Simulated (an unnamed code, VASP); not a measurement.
## Two plane-wave programs on BN

File POSCAR:

```
BN
1.0
   -0.0277811212      1.8131408531      1.8131408531
    1.8131408531     -0.0277811212      1.8131408531
    1.8131408531      1.8131408531     -0.0277811212
B N
1 1
Direct
    0.0000000000      0.0000000000      0.0000000000
    0.2500000000      0.2500000000      0.2500000000
```

INCAR.step1

```
SYSTEM = BN
PREC = Accurate
ENCUT = 520
EDIFF = 1E-5
ISMEAR = 0
SIGMA = 0.01
LREAL = .False.
LASPH = .True.
NELM = 100
ALGO = Normal
ISIF = 2
LWAVE = .True.
NBANDS = 11
GGA = PE
```

The input INCAR.step2:

```
SYSTEM = BN
PREC = Accurate
ENCUT = 520
EDIFF = 1E-7
ISMEAR = 0
SIGMA = 0.01
LREAL = .False.
LASPH = .True.
NELM = 100
ALGO = Normal
ISIF = 2
LWAVE = .False.
LCHARG = .True.
GGA = PE
LHFCALC = .True.
HFSCREEN = 0.2079
PRECFOCK = Normal
LELF = .True.
LVHAR = .True.
NBANDS = 11
ISTART = 1
```

KPOINTS

```
regular mesh
0
Gamma
  8 8 8
  0 0 0
```

Input for the unnamed code:

```yaml
crystal:
  lattice:
    - [-0.0277811212, 1.8131408531, 1.8131408531]
    - [1.8131408531, -0.0277811212, 1.8131408531]
    - [1.8131408531, 1.8131408531, -0.0277811212]
  atoms:
    - { symbol: B, position: [0.0, 0.0, 0.0] }
    - { symbol: "N", position: [0.25, 0.25, 0.25] }
kpoints:
  mp_grid: { grid: [8, 8, 8] }
  band_path:
    path:
      - [0.0, 0.0, 0.0]
      - [-0.5, -0.5, 0.0]
      - [-0.375, -0.375, 0.25]
      - [-0.375, 0.0, 0.375]
      - [0.0, 0.0, 0.5]
      - [-0.5, -0.25, 0.25]
      - [0.0, 0.5, 0.5]
    npoints: 1
hamiltonian:
  xc: hse06
scf:
  occupations: { method: fixed }
  n_extra_bands: 4
output:
  forces: true
  stress: true
  eigenvalues: true
```

Change from the starting cell: epitaxial_111 strain +2.0%.

Alike in both runs: task single point; functional HSE06; k mesh 8 × 8 × 8; no spin polarisation.

|  | VASP | unnamed code |
| --- | --- | --- |
| version | VASP 6.6.1 | unnamed code |
| potentials or method | VASP PAW PBE potentials, release 64 (B, N) | plane waves, PAW |
| plane-wave cutoff (eV) | 520 | 420 |
| occupations | gaussian, width 0.01 eV | fixed |
| valence electrons in the cell | 8 | 8 |

|  | VASP | unnamed code | unnamed code less VASP |
| --- | --- | --- | --- |
| gap on the k mesh at the Fermi level (eV) | 5.69 | 5.70 | +0.014 |
| pressure (GPa) | -17.0 | -17.4 | -0.39 |
| traceless stress, the component that is largest in VASP (GPa) | 6.65 | 6.59 | -0.063 |
| rms of the force components (eV/Å) | 0.015 | 0.012 | -0.0031 |

Atom by atom the forces differ by 0.003 eV/Å (rms over components). The unnamed code's warnings: stress exchange threshold loose, stress scf threshold loose.

Run times:

- unnamed code: 12 s of wall time on 1 NVIDIA H100 GPU, with 2 threads of an AMD EPYC 7R13 (Zen 3).

Each run was timed once on a shared host, so it is rough. A time includes anything else that the run computed. The unnamed code was a development build.
